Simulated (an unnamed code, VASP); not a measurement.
## One calculation of Ga2AsP, two programs

File POSCAR:

```
Ga2AsP
1.0
    3.8518194640      0.0000000000      0.0000000000
    0.0000000000      3.8518194640      0.0000000000
    0.0000000000      0.0000000000     10.8772349697
P Ga As
2 4 2
Direct
    0.5000000000      0.0000000000      0.1207086257
    0.0000000000      0.5000000000      0.8792913743
    0.5000000000      0.5000000000      0.0000000000
    0.0000000000      0.0000000000      0.7587346624
    0.5000000000      0.5000000000      0.5000000000
    0.0000000000      0.0000000000      0.2412653376
    0.5000000000      0.0000000000      0.6292649910
    0.0000000000      0.5000000000      0.3707350090
```

INCAR.step1

```
ALGO = Normal
EDIFF = 1E-4
ENCUT = 520
GGA = PE
ISMEAR = 0
LASPH = T
LCHARG = F
LREAL = F
LWAVE = T
NBANDS = 46
NELM = 80
PREC = Accurate
SIGMA = 0.01
```

Contents of INCAR.step2:

```
ALGO = Normal
EDIFF = 1E-7
ENCUT = 520
ISIF = 2
ISMEAR = 0
ISTART = 1
LASPH = T
LCHARG = T
LELF = T
LMIXTAU = T
LREAL = F
LVHAR = T
LWAVE = F
METAGGA = R2SCAN
NBANDS = 46
NELM = 80
PREC = Accurate
SIGMA = 0.01
```

KPOINTS

```
k-points
0
Gamma
  6 6 2
```

Input for the unnamed code:

```yaml
crystal:
  lattice:
    - [3.851819464, 0.0, 0.0]
    - [0.0, 3.851819464, 0.0]
    - [0.0, 0.0, 10.8772349697]
  atoms:
    - { symbol: P, position: [0.5, 0.0, 0.1207086257] }
    - { symbol: Ga, position: [0.5, 0.5, 0.0] }
    - { symbol: P, position: [0.0, 0.5, 0.8792913743] }
    - { symbol: Ga, position: [0.0, 0.0, 0.7587346624] }
    - { symbol: As, position: [0.5, 0.0, 0.629264991] }
    - { symbol: Ga, position: [0.5, 0.5, 0.5] }
    - { symbol: As, position: [0.0, 0.5, 0.370735009] }
    - { symbol: Ga, position: [0.0, 0.0, 0.2412653376] }
kpoints:
  mp_grid: { grid: [6, 6, 2] }
hamiltonian:
  xc: r2scan
scf:
  occupations: { method: fixed }
  n_extra_bands: 6
output:
  forces: true
  stress: true
  eigenvalues: true
```

Alike in both runs: task single point; functional r2SCAN; k mesh 6 × 6 × 2; no spin polarisation.

|  | VASP | unnamed code |
| --- | --- | --- |
| version | VASP 6.6.1 | unnamed code |
| potentials or method | VASP PAW PBE potentials, release 64 (P, Ga_d, As) | plane waves, PAW |
| plane-wave cutoff (eV) | 520 | 500 |
| occupations | gaussian, width 0.01 eV | fixed |
| valence electrons in the cell | 72 | 92 |

```tsv
	VASP	unnamed code	unnamed code less VASP
gap on the k mesh at the Fermi level (eV)	1.57	1.56	-0.002
pressure (GPa)	5.8	5.7	-0.09
rms of the force components (eV/Å)	0.012	0.008	-0.0037
```

VASP's potentials were made for PBE, not for r2SCAN. VASP's potentials hold 72 valence electrons a cell and the unnamed code's 92, so a difference there can come from the potentials and not from the codes.

Time and hardware:

- unnamed code: 16 s of wall time on 2 threads of an Arm Neoverse V1, started by `dft run input.yaml --threads 2 --pin off --max-ram 3686MiB --backend cpu --events-out ev --progress --plain --runs-dir out`.

Each time is that of a single run on a shared host, so it is rough. A run may also have computed things that aren't shown. The unnamed code was a development build. These times show the scale of the cost.
